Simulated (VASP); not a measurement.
The system is ZrB2.

```xyz
3
Lattice="3.6600 0.0000 0.0000 -1.8300 3.1697 0.0000 0.0000 0.0000 4.0260" Properties=species:S:1:pos:R:3 pbc="T T T"
Zr    0.0000    0.0000    0.0000
B     0.0000    2.1131    2.0130
B     1.8300    1.0566    2.0130
```

```yaml
Program: VASP 6.6.1
Task: relaxation of cell and atoms
Functional: slater exchange, pbesol correlation
Potentials_or_basis: VASP PAW PBE potentials, release 64 (Zr_sv, B)
Cutoff: 500 eV
k_mesh: 8 × 8 × 7
Occupations: gaussian, width 0.1 eV
Spin: no spin polarisation
```

At the start: pressure -52.4 GPa; volume 15.57 Å³/atom.

How do energy, volume and symmetry change on relaxing?

Over 9 steps the energy falls by 1445.0 meV/atom and the volume is 9.63 Å³/atom (-38.1 %); space group P6/mmm (No. 191, to 0.1 Å) before and after.

The path:
```csv
step,energy change (eV),largest force (eV/Å),pressure (GPa),volume (Å³)
1,0.0000,0.0000,-52.37,46.71
2,-0.0573,0.0000,204.43,20.05
3,-4.2980,0.0000,-8.71,29.89
4,-4.3210,0.0000,-3.08,29.24
5,-4.3236,0.0000,-0.19,28.94
6,-4.3350,0.0000,0.55,28.84
7,-4.3350,0.0000,0.56,28.83
8,-4.3349,0.0000,-0.69,28.96
9,-4.3351,0.0000,0.00,28.89
```

Final structure:
```
Zr B
1.0
     3.11968    0.00000    0.00000
    -1.55984    2.70172    0.00000
     0.00000    0.00000    3.42790
Zr B
1 2
Cartesian
  0.0000 0.0000 0.0000
  0.0000 1.8011 1.7140
  1.5598 0.9006 1.7140
```

Caveat: the volume moved by over 15 % at a fixed basis, so the end points are rough; the PAW data sets were made with another functional, which shifts forces and pressure a little.

The VASP run behind this (3 atoms in its input) took 73 s (wall time) on one MPI rank of Intel Xeon 6975P-C (Granite Rapids). Command: `mpirun -np 1 vasp_std > vasp.out`. The host was shared with other jobs, which can slow a run.
